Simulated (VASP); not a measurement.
Write the native input for VASP 6.6.1 that does the following.

| Item | Value |
| --- | --- |
| Task | single point |
| Functional | PBE |
| Potentials or basis | VASP PAW PBE potentials, release 64 (Br, S, Cs_sv) |
| Cutoff | 500 eV |
| k mesh | 4 × 4 × 4 |
| Occupations | gaussian, width 0.05 eV |
| Spin | no spin polarisation |
| Dipole correction | no |
| Further INCAR settings | ALGO = Normal; EDIFF = 1e-06; NBANDS = 28 |

The structure of Cs3SBr lies in POSCAR:

```
Cs3SBr
1.0
    7.0200000000      0.0000000000      0.0000000000
    0.0000000000      7.0200000000      0.0000000000
    0.0000000000      0.0000000000      7.0200000000
Br S Cs
1 1 3
Direct
    0.0000000000      0.0000000000      0.0000000000
    0.5000000000      0.5000000000      0.5000000000
    0.5000000000      0.5000000000      0.0000000000
    0.5000000000      0.0000000000      0.5000000000
    0.0000000000      0.5000000000      0.5000000000
```

These files were run (other wordings do the same):

INCAR

```
PREC = Accurate
ENCUT = 500
EDIFF = 1E-6
ISMEAR = 0
SIGMA = 0.05
LREAL = False
LASPH = True
NELM = 120
ALGO = Normal
ISIF = 2
LWAVE = False
LCHARG = False
GGA = PE
NBANDS = 28
GGA_COMPAT = False
```

KPOINTS

```
regular mesh
0
Gamma
  4 4 4
```

Potentials or basis: VASP PAW PBE potentials, release 64 (Br, S, Cs_sv).

Command:

```console
$ cat potpaw_PBE.64/Br/POTCAR potpaw_PBE.64/S/POTCAR potpaw_PBE.64/Cs_sv/POTCAR > POTCAR
$ mpirun -np 1 vasp_std > vasp.out
```

It gave:

- Pressure: -1.0 GPa
- Band gap on the k mesh: 1.11 eV

Caveat: spin-orbit coupling is left out, which moves the levels of the heavy elements.

Run time: 3.1 min on 1 thread of Intel(R) Xeon(R) Processor (Emerald Rapids) (shared host), peak memory 0.44 GiB.
